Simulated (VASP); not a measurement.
A run of VASP 6.6.1:

Contents of POSCAR:

```
B
1.0
    1.6245600000      0.0000000000      0.0000000000
    0.0000000000      2.8661500000      0.0000000000
    0.0000000000      0.0000000000      3.9144000000
B
2
Direct
    0.0000000000      0.5000000000      0.6092600000
    0.5000000000      0.0000000000      0.3907400000
```

Contents of INCAR.step1:

```
ALGO = Normal ; EDIFF = 1E-5
ENCUT = 420 ; GGA = PE
GGA_COMPAT = False ; ISIF = 2
ISMEAR = -1 ; LASPH = True
LCHARG = False ; LREAL = False
LWAVE = True ; NBANDS = 10
NELM = 120 ; PREC = Accurate
SIGMA = 0.05
```

INCAR.step2

```
AEXX = 0.25 ; ALGO = Normal
EDIFF = 1E-6 ; ENCUT = 420
GGA = PS ; GGA_COMPAT = False
HFSCREEN = 0.207 ; ISIF = 2
ISMEAR = -1 ; ISTART = 1
LASPH = True ; LCHARG = False
LHFCALC = True ; LREAL = False
LWAVE = False ; NBANDS = 10
NELM = 120 ; PREC = Accurate
PRECFOCK = Normal ; SIGMA = 0.05
```

Contents of KPOINTS:

```
k-points
0
Gamma
  8 5 4
```

Potentials or basis: VASP PAW PBE potentials, release 64 (B).

Command:

```sh
$ cat potpaw_PBE.64/B/POTCAR > POTCAR
$ cp INCAR.step1 INCAR
$ mpirun -np 1 vasp_std > vasp.out
$ cp INCAR.step2 INCAR
$ mpirun -np 1 vasp_std > vasp.out
```

Hardware: 1 thread of Intel Xeon 8481C, with other jobs on the host.

Question: How long does it take, and how much memory?

Answer: It took 4.5 min on 1 thread of Intel Xeon 8481C, on a shared host, peak memory 0.21 GiB. Counts: k points 45.
